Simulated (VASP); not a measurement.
Write the native input for VASP 6.6.1 that does the following.

* Task: relaxation of cell and atoms
* Functional: PBE
* Potentials or basis: VASP PAW PBE potentials, release 64 (Pt, C)
* Cutoff: 600 eV
* k mesh: 14 × 14 × 10
* Occupations: gaussian, width 0.1 eV
* Spin: no spin polarisation
* Dipole correction: no
* Further INCAR settings: ALGO = Normal; EDIFF = 1e-06; IBRION = 2; EDIFFG = -0.01; NSW = 100; ISIF = 3

The structure of PtC2 lies in POSCAR:

```
PtC2
1.0
    3.2000348947      0.0000000000      0.0000000000
    0.0000000000      3.2000348947      0.0000000000
    0.0000000000      0.0000000000      4.8817277547
Pt C
1 2
Direct
    0.0000000000      0.0000000000      0.0000000000
    0.5000000000      0.0000000000      0.2258013243
    0.0000000000      0.5000000000      0.7741986757
```

This cell differs from its parent crystal: atoms taken out.

One way to write it, as run:

INCAR

```
PREC     = Accurate       # precision mode
ENCUT    = 600            # plane-wave cutoff, eV
EDIFF    = 1E-6           # SCF threshold, eV
ISMEAR   = 0              # smearing method
SIGMA    = 0.1            # smearing width, eV
LREAL    = F              # projectors in reciprocal space
LASPH    = T              # aspherical terms in the spheres
NELM     = 80             # most SCF steps
ALGO     = Normal         # electronic algorithm
ISIF     = 3              # what is computed and relaxed
LWAVE    = F              # write WAVECAR
LCHARG   = F              # write CHGCAR
GGA      = PE             # functional
IBRION   = 2              # ionic algorithm
NSW      = 100            # ionic steps
EDIFFG   = -0.01          # ionic threshold
```

KPOINTS

```
Automatic mesh
0
Gamma
  14 14 10
```

Potentials or basis: VASP PAW PBE potentials, release 64 (Pt, C).

Command:

```sh
$ cat potpaw_PBE.64/Pt/POTCAR potpaw_PBE.64/C/POTCAR > POTCAR
$ mpirun -np 1 vasp_std > vasp.out
```

Results of the run:

| Property | Result |
| --- | --- |
| Relaxed volume | 16.54 Å³/atom |
| Relaxed cell | a = 3.174 Å, b = 3.174 Å, c = 4.923 Å, α = 90.00°, β = 90.00°, γ = 90.00° |
| Space group after relaxing (to 0.1 Å) | P-4m2 (No. 115) |
| Energy gained by relaxing | 0.7 meV/atom |
| Ionic steps | 7 |
| Pressure after relaxing | 0.0 GPa |
| Largest force after relaxing | 0.005 eV/Å |
| Band gap on the k mesh | zero (bands 9 and 10 overlap by 1.45 eV) |

Caveat: the cell differs from its parent crystal (atoms taken out); spin-orbit coupling is left out, which moves the levels of the heavy elements.

Run time: 3.3 min on 1 thread of Intel(R) Xeon(R) 6975P-C (Granite Rapids) (shared host), peak memory 0.33 GiB.
